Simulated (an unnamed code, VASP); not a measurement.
**Re: VASP beside the unnamed code**

```
Re
1.0
     1.37463    0.79365    6.65365
    -1.37463    0.79365    6.65365
     0.00000   -1.58729    6.65365
Re
3
Cartesian
  0.0000 0.0000 0.0000
  0.0000 0.0000 4.4348
  0.0000 0.0000 15.5261
```

Change from the starting cell: volume scaled by 0.98, PAW files.

Alike in both runs: task electric field gradients; functional PBEsol; k mesh 15 × 15 × 15; occupations fermi-dirac, width 0.05 eV; no spin polarisation.

|  | VASP | unnamed code |
| --- | --- | --- |
| version | VASP 6.6.1 | unnamed code |
| potentials or method | VASP PAW PBE potentials, release 64 (Re_sv_GW) | PAW with the unnamed code's default frozen-core files, scalar-relativistic |
| plane-wave cutoff (eV) | 410 | 420 |
| valence electrons in the cell | 45 | 45 |

|  | VASP | unnamed code | unnamed code less VASP |
| --- | --- | --- | --- |
| rms of the force components (eV/Å) | 0.016 | 0.015 | -0.0009 |
| size of Vzz on the site where it differs most (V/Å²) | 27.0 | 21.0 | -6.01 |

VASP's potentials were made for PBE, not for PBEsol. Atom by atom the forces differ by 0.001 eV/Å (rms over components).

Spin-orbit coupling is off throughout.

How long it took:

|  | VASP | unnamed code |
| --- | --- | --- |
| wall time | not given | 19 s |
| run on | 1 core | 1 thread |
| processor | Intel Xeon 6975P-C (Granite Rapids) | Arm Neoverse V1 |
| launch command | `mpirun -np 1 vasp_std > vasp.out` | `dft run input.yaml --threads 1 --pin off --max-ram 6144MiB --backend cpu --events-out ev --progress --plain --runs-dir out` |

Each time is that of a single run on a host shared with other jobs, which can slow it. A time includes anything else that the run computed. The unnamed code was a development build.
